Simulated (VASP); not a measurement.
# MgS (P1) in VASP: single point with PBEsol

Aim: the single point of MgS with PBEsol.

Program: VASP 6.6.1. These are calculated values, not measurements. Logs are shortened: lines on timing, memory, paths and dates and some standing lists are left out, and cuts for length are marked.

## Step 1: The cell of the first run

The typed cell holds 4 atoms: a = 3.961 Å, b = 4.034 Å, c = 6.510 Å, α = 89.69°, β = 89.38°, γ = 118.40°.

## Step 2: Single point, PBEsol

Contents of POSCAR:

```
MgS
1.0
    3.9612600000      0.0351400000      0.0218200000
   -1.9502000000      3.5316000000      0.0108500000
    0.0347900000      0.0400600000      6.5095300000
Mg S
2 2
Direct
    0.6280400000      0.3830600000      0.5154400000
    0.2660200000      0.6366700000      0.9702500000
    0.3681800000      0.7039800000      0.3762200000
    0.6849100000      0.3211700000      0.8889400000
```

Contents of INCAR.step1:

```
  PREC = Accurate
  ENCUT = 520
  EDIFF = 1E-6
  ISMEAR = 0
  SIGMA = 0.01
  LREAL = False
  LASPH = True
  NELM = 120
  ALGO = Normal
  ISIF = 2
  LWAVE = False
  LCHARG = True
  GGA = PS
  NBANDS = 16
  GGA_COMPAT = False
  NEDOS = 2001
  LORBIT = 11
```

Contents of KPOINTS.step1:

```
regular mesh
0
Gamma
  3 3 2
```

Contents of INCAR.step2:

```
  PREC = Accurate
  ENCUT = 520
  EDIFF = 1E-6
  ISMEAR = 0
  SIGMA = 0.01
  LREAL = False
  LASPH = True
  NELM = 120
  ALGO = Normal
  ISIF = 2
  LWAVE = False
  LCHARG = False
  GGA = PS
  LORBIT = 10
  NEDOS = 1001
  ICHARG = 11
  GGA_COMPAT = False
```

Contents of KPOINTS.step2:

```
regular mesh
0
Gamma
  5 5 3
```

Potentials or basis: VASP PAW PBE potentials, release 64 (Mg, S).

On the command line:

```sh
> cat potpaw_PBE.64/Mg/POTCAR potpaw_PBE.64/S/POTCAR > POTCAR
> cp INCAR.step1 INCAR
> cp KPOINTS.step1 KPOINTS
> mpirun -np 1 vasp_std > vasp.out
> cp INCAR.step2 INCAR
> cp KPOINTS.step2 KPOINTS
> mpirun -np 1 vasp_std > vasp.out
```

OUTCAR:

```text
PREC = Accurate
   ENCUT = 520
   EDIFF = 1E-6
   ISMEAR = 0
   LREAL = False
   LASPH = True
   NELM = 120
   ISIF = 2
   GGA = PS
   LORBIT = 10
   ICHARG = 11

 ion  position               nearest neighbor table
   1  0.628  0.383  0.515-   3 2.20   4 2.47   3 2.60   3 2.72   2 3.63
   2  0.266  0.637  0.970-   4 2.11   4 2.50   4 2.58   3 2.67   1 3.63
   3  0.368  0.704  0.376-   1 2.20   1 2.60   2 2.67   1 2.72
   4  0.685  0.321  0.889-   2 2.11   1 2.47   2 2.50   2 2.58

  LATTYP: Found a triclinic cell.
 ALAT       =     9.4484658052
 B/A-ratio  =     1.1160657496
 C/A-ratio  =     0.6889738888
 COS(alpha) =     0.0001056987
 COS(beta)  =     0.6867464871
 COS(gamma) =     0.7131470198

  Lattice vectors:

 A1 = (   5.8766700000,  -3.5365200000,  -6.4985600000)
 A2 = (   7.8616600000,  -7.0280600000,   0.0001200000)
 A3 = (  -0.0347900000,  -0.0400600000,  -6.5095300000)

Analysis of symmetry for initial positions (statically):
=====================================================================
 Subroutine PRICEL returns:
 Original cell was already a primitive cell.

 Routine SETGRP: Setting up the symmetry group for a
 triclinic supercell.

 Subroutine GETGRP returns: Found  1 space group operations
 (whereof  1 operations were pure point group operations)
 out of a pool of  2 trial point group operations.

The static configuration has the point symmetry C_1 .

Analysis of symmetry for dynamics (positions and initial velocities):
=====================================================================
 Subroutine PRICEL returns:
 Original cell was already a primitive cell.

 Routine SETGRP: Setting up the symmetry group for a
 triclinic supercell.

 Subroutine GETGRP returns: Found  1 space group operations
 (whereof  1 operations were pure point group operations)
 out of a pool of  2 trial point group operations.

The dynamic configuration has the point symmetry C_1 .

 Subroutine INISYM returns: Found  1 space group operations
 (whereof  1 operations are pure point group operations),
 and found     1 'primitive' translations

----------------------------------------------------------------------------------------

                                     Primitive cell

  volume of cell :      91.5056

  direct lattice vectors                    reciprocal lattice vectors
     3.961260000  0.035140000  0.021820000     0.251226300  0.138737502 -0.002196470
    -1.950200000  3.531600000  0.010850000    -0.002490238  0.281787918 -0.001720829
     0.034790000  0.040060000  6.509530000    -0.000837962 -0.000934730  0.153631153

  length of vectors
     3.961475952  4.034302458  6.509746229     0.286997513  0.281804175  0.153636282

  position of ions in fractional coordinates (direct lattice)
     0.628040000  0.383060000  0.515440000
     0.266020000  0.636670000  0.970250000
     0.368180000  0.703980000  0.376220000
     0.684910000  0.321170000  0.888940000

  ion indices of the primitive-cell ions
   primitive index   ion index
                 1           1
                 2           2
                 3           3
                 4           4

----------------------------------------------------------------------------------------

 KPOINTS: regular mesh

Automatic generation of k-mesh.
 Grid dimensions read from file:
 generate k-points for:    5    5    3

 Generating k-lattice:

  Cartesian coordinates                     Fractional coordinates (reciprocal lattice)
     0.050245260  0.027747500 -0.000439294     0.200000000  0.000000000  0.000000000
    -0.000498048  0.056357584 -0.000344166     0.000000000  0.200000000  0.000000000
    -0.000279321 -0.000311577  0.051210384     0.000000000  0.000000000  0.333333333

  Length of vectors
     0.057399503  0.056360835  0.051212094

  Shift w.r.t. Gamma in fractional coordinates (k-lattice)
     0.000000000  0.000000000  0.000000000

 Subroutine IBZKPT returns following result:
 ===========================================

 Found     38 irreducible k-points:

 Following reciprocal coordinates:
            Coordinates               Weight
  0.000000  0.000000  0.000000      1.000000
  0.200000  0.000000  0.000000      2.000000
  0.400000  0.000000  0.000000      2.000000
  0.000000  0.200000  0.000000      2.000000
  0.200000  0.200000  0.000000      2.000000
  0.400000  0.200000  0.000000      2.000000
[... 16 lines left out ...]
 -0.200000  0.200000  0.333333      2.000000
  0.000000  0.400000  0.333333      2.000000
 [... further k-points ...]
   k-points           NKPTS =     38   k-points in BZ     NKDIM =     38   number of bands    NBANDS=     12
   number of dos      NEDOS =   1001   number of ions     NIONS =      4
   total plane-waves  NPLWV =  43200
   dimension x,y,z NGX =    30 NGY =   30 NGZ =   48
   dimension x,y,z NGXF=    60 NGYF=   60 NGZF=   96
   ions per type =               2   2
   NGX,Y,Z   is equivalent  to a cutoff of  12.59, 12.36, 12.26 a.u.
   NGXF,Y,Z  is equivalent  to a cutoff of  25.18, 24.72, 24.52 a.u.
 SYSTEM =  unknown system
   PREC   = accura    normal or accurate (medium, high low for compatibility)
   ISTART =      0    job   : 0-new  1-cont  2-samecut
   ICHARG =     11    charge: 1-file 2-atom 10-const
   ISPIN  =      1    spin polarized calculation?
   LNONCOLLINEAR =      F non collinear calculations
   LSORBIT =      F    spin-orbit coupling
   LASPH  =      T    aspherical Exc in radial PAW
   ENCUT  =  520.0 eV  38.22 Ry    6.18 a.u.   7.37  7.50 12.10*2*pi/ulx,y,z
   NELM   =    120;   NELMIN=  2; NELMDL=  0     # of ELM steps
   EDIFF  = 0.1E-05   stopping-criterion for ELM
   LREAL  =      F    real-space projection
   EDIFFG = 0.1E-04   stopping-criterion for IOM
   NSW    =      0    number of steps for IOM
   IBRION =     -1    ionic relax: 0-MD 1-quasi-New 2-CG
   NFREE  =      0    steps in history (QN), initial steepest desc. (CG)
   ISIF   =      2    stress and relaxation
   ISYM   =      2    0-nonsym 1-usesym 2-fastsym
   POTIM  = 0.5000    time-step for ionic-motion
   TEBEG  =    0.0;   TEEND  =   0.0 temperature during run
   PSTRESS=    0.0 pullay stress
   NELECT =      16.0000    total number of electrons
   NUPDOWN=      -1.0000    fix difference up-down
   EMIN   =  10.00;   EMAX   =-10.00  energy-range for DOS
   EFERMI =   0.00;   METHOD = LEGACY
   ISMEAR =     0;   SIGMA  =   0.01  broadening in eV -4-tet -1-fermi 0-gaus
   EFERMI_NEDOS =   21; number of points for ismear=-14 and -15
   IALGO  =     38    algorithm
   IMIX   =      4    mixing-type and parameters
     AMIX     =   0.40;   BMIX     =  1.00
     AMIX_MAG =   1.60;   BMIX_MAG =  1.00
  volume/ion in A,a.u.               =      22.88       154.38
  Fermi-wavevector in a.u.,A,eV,Ry     =   0.915445  1.729940 11.402218  0.838039
  Thomas-Fermi vector in A             =   2.040187
   LORBIT       =     10    0 simple, 1 ext, 2 COOP (PROOUT), +10 PAW based schemes
   GGA     = PS    functional components
   LHFCALC =     F    Hartree Fock is set to
   AEXX    =    0.0000 exact exchange contribution
   IVDW    =     0    specifies the selected vdW correction
   LEPSILON=     F    determine dielectric tensor
   LRPA    =     F    only Hartree local field effects (RPA)
 non-spin polarized calculation
 Gauss-broadening in eV      SIGMA  =   0.01
  energy-cutoff  :      520.00
  volume of cell :       91.51
 maximum number of plane-waves:      2480
 NGX is ok and might be reduce to    30

 number of electron      16.0000000 magnetization

 Free energy of the ion-electron system (eV)
  ---------------------------------------------------
  ext. energy  EPLUGINS =         0.00000000
  ---------------------------------------------------
  free energy    TOTEN  =       -16.90552673 eV

  energy without entropy =      -16.90552673  energy(sigma->0) =      -16.90552673

 E-fermi :   1.6144     XC(G=0):  -8.5222

 val. band max:        1.5637548249   @ k =   0.0000   0.0000   0.0000
 cond. band min:       4.1069365439   @ k =   0.0000   0.0000   0.0000
 fundamental gap:      2.5431817190
 Fermi energy:         1.6144292016

 k-point     1 :       0.0000    0.0000    0.0000
  band No.  band energies     occupation
      1     -10.5442      2.00000
      2      -9.3639      2.00000
      3      -2.1619      2.00000
      4      -0.1379      2.00000
      5       0.4293      2.00000
      6       0.9996      2.00000
      7       1.2319      2.00000
      8       1.5638      2.00000
      9       4.1069      0.00000
     10       5.6532      0.00000
     11       7.9606      0.00000
     12       8.6920      0.00000

 k-point     2 :       0.2000    0.0000    0.0000
  band No.  band energies     occupation
      1     -10.3694      2.00000
      2      -9.2532      2.00000
      3      -1.8593      2.00000
      4      -1.0765      2.00000
      5       0.1456      2.00000
      6       0.3675      2.00000
      7       0.9701      2.00000
      8       1.0901      2.00000
      9       5.2699      0.00000
     10       6.4851      0.00000
     11       7.7642      0.00000
     12       7.9545      0.00000

 k-point     3 :       0.4000    0.0000    0.0000
  band No.  band energies     occupation
      1     -10.0437      2.00000
      2      -9.0716      2.00000
      3      -2.2623      2.00000
      4      -1.1713      2.00000
      5      -0.7007      2.00000
      6      -0.1748      2.00000
      7       0.4836      2.00000
      8       0.8197      2.00000
      9       5.6766      0.00000
     10       6.1094      0.00000
     11       6.6955      0.00000
     12       8.4081      0.00000

 k-point     4 :       0.0000    0.2000    0.0000
  band No.  band energies     occupation
      1     -10.3829      2.00000
      2      -9.2622      2.00000
      3      -1.8642      2.00000
      4      -0.9242      2.00000
      5       0.0222      2.00000
      6       0.2096      2.00000
      7       0.9051      2.00000
      8       1.3245      2.00000
      9       5.2893      0.00000
     10       6.5675      0.00000
     11       7.4259      0.00000
     12       8.0942      0.00000

 k-point     5 :       0.2000    0.2000    0.0000
  band No.  band energies     occupation
      1     -10.1331      2.00000
      2      -9.1227      2.00000
      3      -1.7957      2.00000
      4      -1.3105      2.00000
      5      -0.6328      2.00000
      6      -0.1579      2.00000
      7       0.4002      2.00000
      8       0.6959      2.00000
      9       6.4754      0.00000
     10       6.8390      0.00000
     11       7.2219      0.00000
     12       7.7400      0.00000
[... 228 lines left out ...]
      1      -9.9366      2.00000
      2      -9.0119      2.00000
      3      -2.3624      2.00000
      4      -1.3578      2.00000
      5      -0.9532      2.00000
      6      -0.1783      2.00000
      7       0.3230      2.00000
      8       0.6467      2.00000
      9       5.8137      0.00000
     10       6.6465      0.00000
     11       7.3083      0.00000
     12       7.7547      0.00000

 k-point    22 :      -0.4000    0.2000    0.3333
  band No.  band energies     occupation
      1     -10.0819      2.00000
      2      -9.1191      2.00000
      3      -2.0149      2.00000
      4      -1.3045      2.00000
      5      -0.5428      2.00000
      6      -0.0326      2.00000
      7       0.4274      2.00000
      8       0.7367      2.00000
      9       6.0256      0.00000
     10       6.4541      0.00000
     11       7.4343      0.00000
     12       7.8305      0.00000

 k-point    23 :      -0.2000    0.2000    0.3333
  band No.  band energies     occupation
      1     -10.3199      2.00000
      2      -9.3186      2.00000
      3      -1.5828      2.00000
      4      -0.6955      2.00000
      5      -0.2805      2.00000
      6       0.1780      2.00000
      7       0.5082      2.00000
      8       1.2367      2.00000
      9       5.7601      0.00000
     10       6.6362      0.00000
     11       7.4454      0.00000
     12       7.8494      0.00000

 k-point    24 :       0.0000    0.4000    0.3333
  band No.  band energies     occupation
      1     -10.0684      2.00000
      2      -9.1123      2.00000
      3      -2.2426      2.00000
      4      -1.5785      2.00000
      5      -0.3407      2.00000
      6      -0.0294      2.00000
      7       0.5053      2.00000
      8       1.0544      2.00000
      9       5.3473      0.00000
     10       5.8923      0.00000
     11       7.1360      0.00000
     12       7.7804      0.00000

 [... further k-points ...]
[... 5 lines left out ...]
  --------------------------------------------------------------------------------------
  -------------------------------------------------------------------------------------
  Total        4.1278918      0.5056694     -1.5273558      1.1001404     -0.1645816      2.7415310
  in kB       72.2754924      8.8537936    -26.7425603     19.2624203     -2.8816690     48.0016230
  external PRESSURE =      18.1289085 kB  Pullay stress =       0.0000000 kB

 VOLUME and BASIS-vectors are now :
 -----------------------------------------------------------------------------
  energy-cutoff  :      520.00
  volume of cell :       91.51
      direct lattice vectors                 reciprocal lattice vectors
     3.961260000  0.035140000  0.021820000     0.251226300  0.138737502 -0.002196470
    -1.950200000  3.531600000  0.010850000    -0.002490238  0.281787918 -0.001720829
     0.034790000  0.040060000  6.509530000    -0.000837962 -0.000934730  0.153631153

 POSITION                                       TOTAL-FORCE (eV/Angst)
 -----------------------------------------------------------------------------------
      1.75872      1.39553      3.37313         2.041642     -1.123761     -0.073378
     -0.15410      2.29668      6.32858         3.012424      1.803918      1.606542
      0.09864      2.51418      2.46469        -2.025113      0.972392     -0.536237
      2.11769      1.19392      5.80501        -3.028952     -1.652549     -0.996926
 -----------------------------------------------------------------------------------
    total drift:                                0.005128     -0.000091      0.006182

  FREE ENERGIE OF THE ION-ELECTRON SYSTEM (eV)
  ---------------------------------------------------
  free  energy   TOTEN  =       -16.9055267342 eV

  energy  without entropy=      -16.9055267342  energy(sigma->0) =      -16.90552673

 total charge

# of ion       s       p       d       tot
------------------------------------------
    1        0.173   0.151   0.041   0.365
    2        0.176   0.160   0.047   0.383
    3        1.309   2.454   0.000   3.763
    4        1.309   2.522   0.000   3.831
--------------------------------------------------
tot          2.967   5.287   0.088   8.341
```

Wall time 40 s (1 thread of Intel Xeon 8481C, shared host); peak memory 0.2 GiB.

What came out:

- Valence electrons inside the program's atomic spheres: Mg 0.36, 0.38; S 3.76, 3.83

Caveat: the k points lie up to 0.60 Å⁻¹ apart; the PAW data sets were made with another functional, which shifts forces and pressure a little.
